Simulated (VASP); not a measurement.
# Zr5WS2 (an interface model) in VASP: single point with r2SCAN+rVV10

Aim: the single point of Zr5WS2 (an interface model) with r2SCAN+rVV10.

All numbers are computed with VASP 6.6.1; they aren't measurements. Logs are shortened: lines on timing, memory, paths and dates and some standing lists are left out, and cuts for length are marked.

## 1. The cell of the first run

The cell holds layers of an interface, 8 atoms: a = 3.170 Å, b = 3.170 Å, c = 30.372 Å, α = 90.00°, β = 90.00°, γ = 120.00°.

## 2. Single point, r2SCAN+rVV10

POSCAR reads:

```
Zr5WS2
1.0
    3.1699807571      0.0000000000      0.0000000000
   -1.5849903785      2.7452838651      0.0000000000
    0.0000000000      0.0000000000     30.3721072281
Zr S W
5 2 1
Direct
    0.3333333333      0.6666666667      0.2304746242
    0.6666666667      0.3333333333      0.3112252836
    0.3333333333      0.6666666667      0.3984534127
    0.6666666667      0.3333333333      0.4859735130
    0.3333333333      0.6666666667      0.5699358463
    0.3333333333      0.6666666667      0.6586947405
    0.3333333333      0.6666666667      0.7626868054
    1.0000000000      0.0000000000      0.7113733179
```

INCAR.step1 reads:

```
PREC = Accurate ; ENCUT = 440
ISMEAR = 1 ; SIGMA = 0.1
LREAL = F ; LASPH = T
NELM = 120 ; LDIPOL = T
IDIPOL = 3 ; DIPOL = 0.5 0.5 0.516
NBANDS = 53 ; GGA = PE
ALGO = Normal ; EDIFF = 1E-5
LWAVE = T ; LCHARG = F
GGA_COMPAT = F ; NELMDL = -8
```

INCAR.step2 reads:

```
PREC = Accurate ; ENCUT = 440
EDIFF = 1E-6 ; ISMEAR = 1
SIGMA = 0.1 ; LREAL = F
LASPH = T ; NELM = 120
ALGO = Normal ; ISIF = 2
LWAVE = F ; LCHARG = F
LDIPOL = T ; IDIPOL = 3
DIPOL = 0.5 0.5 0.516 ; METAGGA = R2SCAN
LMIXTAU = T ; LUSE_VDW = T
IVDW_NL = 2 ; BPARAM = 11.95
CPARAM = 0.0093 ; NBANDS = 53
ISTART = 1 ; GGA_COMPAT = F
```

KPOINTS reads:

```
regular mesh
0
Gamma
  10 10 1
```

Potentials or basis: VASP PAW PBE potentials, release 64 (Zr_sv, S, W_sv).

Started as:

```sh
cat potpaw_PBE.64/Zr_sv/POTCAR potpaw_PBE.64/S/POTCAR potpaw_PBE.64/W_sv/POTCAR > POTCAR
cp INCAR.step1 INCAR
mpirun -np 1 vasp_std > vasp.out
cp INCAR.step2 INCAR
mpirun -np 1 vasp_std > vasp.out
```

OUTCAR:

```text
PREC = Accurate
   ENCUT = 440
   EDIFF = 1E-6
   ISMEAR = 1
   LREAL = F
   LASPH = T
   NELM = 120
   ISIF = 2
   METAGGA = R2SCAN
   IVDW_NL = 2
   BPARAM = 11.95
   ISTART = 1

 ion  position               nearest neighbor table
   1  0.333  0.667  0.230-   2 3.06   2 3.06   2 3.06
   2  0.667  0.333  0.311-   1 3.06   1 3.06   1 3.06   3 3.22   3 3.22   3 3.22
   3  0.333  0.667  0.398-   2 3.22   2 3.22   2 3.22   4 3.23   4 3.23   4 3.23
   4  0.667  0.333  0.486-   5 3.14   5 3.14   5 3.14   3 3.23   3 3.23   3 3.23
   5  0.333  0.667  0.570-   6 2.70   4 3.14   4 3.14   4 3.14
   6  0.333  0.667  0.659-   8 2.43   8 2.43   8 2.43   5 2.70
   7  0.333  0.667  0.763-   8 2.40   8 2.40   8 2.40
   8  0.000  0.000  0.711-   7 2.40   7 2.40   7 2.40   6 2.43   6 2.43   6 2.43

  LATTYP: Found a hexagonal cell.
 ALAT       =     3.1699807571
 C/A-ratio  =     9.5811645418

  Lattice vectors:

 A1 = (   3.1699807571,   0.0000000000,   0.0000000000)
 A2 = (  -1.5849903785,   2.7452838651,   0.0000000000)
 A3 = (   0.0000000000,   0.0000000000,  30.3721072281)

Analysis of symmetry for initial positions (statically):
=====================================================================
 Subroutine PRICEL returns:
 Original cell was already a primitive cell.

 Routine SETGRP: Setting up the symmetry group for a
 hexagonal supercell.

 Subroutine GETGRP returns: Found  6 space group operations
 (whereof  6 operations were pure point group operations)
 out of a pool of 24 trial point group operations.

The static configuration has the point symmetry C_3v.

Analysis of symmetry for dynamics (positions and initial velocities):
=====================================================================
 Subroutine PRICEL returns:
 Original cell was already a primitive cell.

 Routine SETGRP: Setting up the symmetry group for a
 hexagonal supercell.

 Subroutine GETGRP returns: Found  6 space group operations
 (whereof  6 operations were pure point group operations)
 out of a pool of 24 trial point group operations.

The dynamic configuration has the point symmetry C_3v.

 Subroutine INISYM returns: Found  6 space group operations
 (whereof  6 operations are pure point group operations),
 and found     1 'primitive' translations

----------------------------------------------------------------------------------------

                                     Primitive cell

  volume of cell :     264.3132

  direct lattice vectors                    reciprocal lattice vectors
     3.169980757  0.000000000  0.000000000     0.315459328  0.182130528  0.000000000
    -1.584990378  2.745283865  0.000000000     0.000000000  0.364261056  0.000000000
     0.000000000  0.000000000 30.372107228     0.000000000  0.000000000  0.032924946

  length of vectors
     3.169980757  3.169980757 30.372107228     0.364261056  0.364261056  0.032924946

  position of ions in fractional coordinates (direct lattice)
     0.333333333  0.666666667  0.230474624
     0.666666667  0.333333333  0.311225284
     0.333333333  0.666666667  0.398453413
     0.666666667  0.333333333  0.485973513
     0.333333333  0.666666667  0.569935846
     0.333333333  0.666666667  0.658694741
     0.333333333  0.666666667  0.762686805
     0.000000000  0.000000000  0.711373318

  ion indices of the primitive-cell ions
   primitive index   ion index
                 1           1
                 2           2
                 3           3
                 4           4
                 5           5
                 6           6
                 7           7
                 8           8

----------------------------------------------------------------------------------------

 KPOINTS: regular mesh

Automatic generation of k-mesh.
 Grid dimensions read from file:
 generate k-points for:   10   10    1

 Generating k-lattice:

  Cartesian coordinates                     Fractional coordinates (reciprocal lattice)
     0.031545933  0.018213053  0.000000000     0.100000000  0.000000000  0.000000000
     0.000000000  0.036426106  0.000000000     0.000000000  0.100000000  0.000000000
     0.000000000  0.000000000  0.032924946     0.000000000  0.000000000  1.000000000

  Length of vectors
     0.036426106  0.036426106  0.032924946

  Shift w.r.t. Gamma in fractional coordinates (k-lattice)
     0.000000000  0.000000000  0.000000000

 Subroutine IBZKPT returns following result:
 ===========================================

 Found     14 irreducible k-points:

 Following reciprocal coordinates:
            Coordinates               Weight
  0.000000  0.000000  0.000000      1.000000
  0.100000 -0.000000  0.000000      6.000000
  0.200000 -0.000000  0.000000      6.000000
  0.300000  0.000000  0.000000      6.000000
  0.400000  0.000000  0.000000      6.000000
  0.500000  0.000000  0.000000      3.000000
  0.100000  0.100000  0.000000      6.000000
  0.200000  0.100000  0.000000     12.000000
  0.300000  0.100000  0.000000     12.000000
  0.400000  0.100000  0.000000     12.000000
  0.200000  0.200000  0.000000      6.000000
  0.300000  0.200000  0.000000     12.000000
  0.400000  0.200000  0.000000      6.000000
  0.300000  0.300000  0.000000      6.000000
   k-points           NKPTS =     14   k-points in BZ     NKDIM =     14   number of bands    NBANDS=     53
   number of dos      NEDOS =    301   number of ions     NIONS =      8
   total plane-waves  NPLWV = 120960
   dimension x,y,z NGX =    24 NGY =   24 NGZ =  210
   dimension x,y,z NGXF=    48 NGYF=   48 NGZF=  420
   ions per type =               5   2   1
   NGX,Y,Z   is equivalent  to a cutoff of  12.59, 12.59, 11.49 a.u.
   NGXF,Y,Z  is equivalent  to a cutoff of  25.17, 25.17, 22.99 a.u.
 SYSTEM =  unknown system
   PREC   = accura    normal or accurate (medium, high low for compatibility)
   ISTART =      1    job   : 0-new  1-cont  2-samecut
   ICHARG =      0    charge: 1-file 2-atom 10-const
   ISPIN  =      1    spin polarized calculation?
   LNONCOLLINEAR =      F non collinear calculations
   LSORBIT =      F    spin-orbit coupling
   LASPH  =      T    aspherical Exc in radial PAW
   ENCUT  =  440.0 eV  32.34 Ry    5.69 a.u.   5.42  5.42 51.95*2*pi/ulx,y,z
   NELM   =    120;   NELMIN=  2; NELMDL=  0     # of ELM steps
   EDIFF  = 0.1E-05   stopping-criterion for ELM
   LREAL  =      F    real-space projection
   EDIFFG = 0.1E-04   stopping-criterion for IOM
   NSW    =      0    number of steps for IOM
   IBRION =     -1    ionic relax: 0-MD 1-quasi-New 2-CG
   NFREE  =      0    steps in history (QN), initial steepest desc. (CG)
   ISIF   =      2    stress and relaxation
   ISYM   =      2    0-nonsym 1-usesym 2-fastsym
   POTIM  = 0.5000    time-step for ionic-motion
   TEBEG  =    0.0;   TEEND  =   0.0 temperature during run
   PSTRESS=    0.0 pullay stress
   NELECT =      86.0000    total number of electrons
   NUPDOWN=      -1.0000    fix difference up-down
   EMIN   =  10.00;   EMAX   =-10.00  energy-range for DOS
   EFERMI =   0.00;   METHOD = LEGACY
   ISMEAR =     1;   SIGMA  =   0.10  broadening in eV -4-tet -1-fermi 0-gaus
   EFERMI_NEDOS =   21; number of points for ismear=-14 and -15
   IALGO  =     38    algorithm
   IMIX   =      4    mixing-type and parameters
     AMIX     =   0.40;   BMIX     =  1.00
     AMIX_MAG =   1.60;   BMIX_MAG =  1.00
  volume/ion in A,a.u.               =      33.04       222.96
  Fermi-wavevector in a.u.,A,eV,Ry     =   1.125990  2.127813 17.250208  1.267855
  Thomas-Fermi vector in A             =   2.262670
   LORBIT       =      0    0 simple, 1 ext, 2 COOP (PROOUT), +10 PAW based schemes
   METAGGA = R2SCAN    functional components
   LHFCALC =     F    Hartree Fock is set to
   AEXX    =    0.0000 exact exchange contribution
   IVDW_NL    =     2    kernel type
   BPARAM     =11.9500
   IVDW    =     0    specifies the selected vdW correction
   LEPSILON=     F    determine dielectric tensor
   LRPA    =     F    only Hartree local field effects (RPA)
 non-spin polarized calculation
 Methfessel and Paxton  Order N= 1 SIGMA  =   0.10
  energy-cutoff  :      440.00
  volume of cell :      264.31
 maximum number of plane-waves:      5647
 NGX is ok and might be reduce to    24
   NGX = 11   NGY = 11   NGZ =103

 dipolmoment           0.000000      0.000000     -0.026024 electrons x Angstroem

 number of electron      85.9999999 magnetization

 dipolmoment           0.000000      0.000000      0.009018 electrons x Angstroem

 Free energy of the ion-electron system (eV)
  ---------------------------------------------------
  ext. energy  EPLUGINS =         0.00000000
  ---------------------------------------------------
  free energy    TOTEN  =      -180.60534787 eV

  energy without entropy =     -180.60368622  energy(sigma->0) =     -180.60479399

 E-fermi :   4.0401     XC(G=0):  -7.9823

 val. band max:        4.0170152025   @ k =   0.3000   0.3000   0.0000
 cond. band min:       4.0409058220   @ k =   0.3000   0.0000   0.0000
 fundamental gap:      0.0238906195
 Fermi energy:         4.0400905270

 k-point     1 :       0.0000    0.0000    0.0000
  band No.  band energies     occupation
      1     -73.2472      2.00000
      2     -46.5679      2.00000
      3     -46.4739      2.00000
      4     -46.2937      2.00000
      5     -46.2330      2.00000
      6     -46.1854      2.00000
[... 45 lines left out ...]
     52       5.4043     -0.00000
     53       5.4043     -0.00000

 k-point     2 :       0.1000   -0.0000    0.0000
  band No.  band energies     occupation
      1     -73.2452      2.00000
      2     -46.5559      2.00000
      3     -46.4621      2.00000
      4     -46.2813      2.00000
      5     -46.2230      2.00000
      6     -46.1770      2.00000
[... 45 lines left out ...]
     52       5.4304     -0.00000
     53       5.5621     -0.00000

 k-point     3 :       0.2000   -0.0000    0.0000
  band No.  band energies     occupation
      1     -73.2401      2.00000
      2     -46.5245      2.00000
      3     -46.4309      2.00000
      4     -46.2481      2.00000
      5     -46.1970      2.00000
      6     -46.1552      2.00000
[... 45 lines left out ...]
     52       5.8496     -0.00000
     53       5.9557     -0.00000
[... 505 lines left out ...]
 k-point    13 :       0.4000    0.2000    0.0000
  band No.  band energies     occupation
      1     -73.2253      2.00000
      2     -46.4313      2.00000
      3     -46.3382      2.00000
      4     -46.1388      2.00000
      5     -46.1245      2.00000
      6     -46.0972      2.00000
[... 45 lines left out ...]
     52       6.2189      0.00000
     53       6.4398      0.00000

 k-point    14 :       0.3000    0.3000    0.0000
  band No.  band energies     occupation
      1     -73.2247      2.00000
      2     -46.4275      2.00000
      3     -46.3345      2.00000
      4     -46.1329      2.00000
      5     -46.1228      2.00000
      6     -46.0951      2.00000
[... 45 lines left out ...]
     52       6.2279      0.00000
     53       6.4183      0.00000

------------------------ aborting loop because EDIFF is reached ----------------------------------------

 vacuum level on the upper side and lower side of the slab       (xc-potential included)         0.159        -0.016

  FORCE on cell =-STRESS in cart. coord.  units (eV):
  Direction    XX          YY          ZZ          XY          YZ          ZX
  --------------------------------------------------------------------------------------
  -------------------------------------------------------------------------------------
  Total        1.2779410      1.2779410      0.0317199      0.0000000      0.0000000      0.0000000
  in kB        7.7464473      7.7464473      0.1922752      0.0000000      0.0000000      0.0000000
  external PRESSURE =       5.2283899 kB  Pullay stress =       0.0000000 kB

 VOLUME and BASIS-vectors are now :
 -----------------------------------------------------------------------------
  energy-cutoff  :      440.00
  volume of cell :      264.31
      direct lattice vectors                 reciprocal lattice vectors
     3.169980757  0.000000000  0.000000000     0.315459328  0.182130528  0.000000000
    -1.584990378  2.745283865  0.000000000     0.000000000  0.364261056  0.000000000
     0.000000000  0.000000000 30.372107228     0.000000000  0.000000000  0.032924946

 POSITION                                       TOTAL-FORCE (eV/Angst)
 -----------------------------------------------------------------------------------
     -0.00000      1.83019      7.00000        -0.000000     -0.000000      0.009017
      1.58499      0.91509      9.45257        -0.000000      0.000000     -0.015412
     -0.00000      1.83019     12.10187        -0.000000      0.000000      0.013302
      1.58499      0.91509     14.76004         0.000000     -0.000000     -0.005204
     -0.00000      1.83019     17.31015        -0.000000     -0.000000     -0.006332
     -0.00000      1.83019     20.00595        -0.000000      0.000000     -0.041325
     -0.00000      1.83019     23.16441         0.000000      0.000000      0.039992
      0.00000      0.00000     21.60591         0.000000      0.000000      0.005963
 -----------------------------------------------------------------------------------
    total drift:                                0.000001      0.000001      0.003352

  FREE ENERGIE OF THE ION-ELECTRON SYSTEM (eV)
  ---------------------------------------------------
  free  energy   TOTEN  =      -180.6053478743 eV

  energy  without entropy=     -180.6036862222  energy(sigma->0) =     -180.60479399

 vacuum level on the upper side and lower side of the slab         8.676         8.497
```

Run time: 58 min. Hardware: 1 thread of Oxide Virtual Turin-like, shared host; peak memory 0.85 GiB.

What came out:

| Property | Result |
| --- | --- |
| Free energy | -180.6053 eV |
| Largest force | 0.041 eV/Å |
| Band gap on the k mesh | zero (bands 43 and 44 overlap by 1.51 eV) |

Forces on the atoms (eV/Å):
```
Zr   0.000  0.000  0.009
Zr   0.000  0.000 -0.015
Zr   0.000  0.000  0.013
Zr   0.000  0.000 -0.005
Zr   0.000  0.000 -0.006
S    0.000  0.000 -0.041
S    0.000  0.000  0.040
W    0.000  0.000  0.006
```

Caveat: the PAW data sets were made with another functional, which shifts forces and pressure a little; spin-orbit coupling is left out, which moves the levels of the heavy elements.

The gap in the log of VASP goes by the Fermi energy; the results here count the filled bands.